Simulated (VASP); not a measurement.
## RbLi: single point with PBE

RbLi:

```xyz
2
Lattice="0.0000 3.8657 3.8657 3.8657 0.0000 3.8657 3.8657 3.8657 0.0000" Properties=species:S:1:pos:R:3 pbc="T T T"
Rb    3.8657    3.8657    3.8657
Li    0.0000    0.0000    0.0000
```

The cell was generated, and may not be a known phase.

```yaml
Program: VASP 6.6.1
Task: single point
Functional: PBE
Potentials_or_basis: VASP PAW PBE potentials, release 64 (Rb_sv, Li_sv)
Cutoff: 750 eV
k_mesh: 4 × 4 × 4
Occupations: gaussian, width 0.1 eV
Spin: no spin polarisation
```

The pressure is 0.1 GPa and the band gap on the k mesh is zero (bands 6 and 7 overlap by 0.44 eV).

Levels at points of the mesh, in eV from the Fermi level:
```
           k point  band 2  band 3  band 4  band 5  band 6  band 7  band 8  band 9  band 10  band 11
(0.00, 0.00, 0.00)  -28.43  -12.51  -12.51  -12.51   -2.38    3.27    3.27    3.27     3.42     3.42
(0.50, 0.00, 0.00)  -28.43  -12.56  -12.52  -12.52   -0.60   -0.41    1.94    1.94     4.45     4.82
(0.50, 0.50, 0.00)  -28.43  -12.56  -12.53  -12.53   -0.33    0.23    1.73    2.11     2.11     3.57
```

It took 29 s on 1 thread of Intel(R) Xeon(R) Processor (Emerald Rapids) (shared host), peak memory 0.34 GiB.
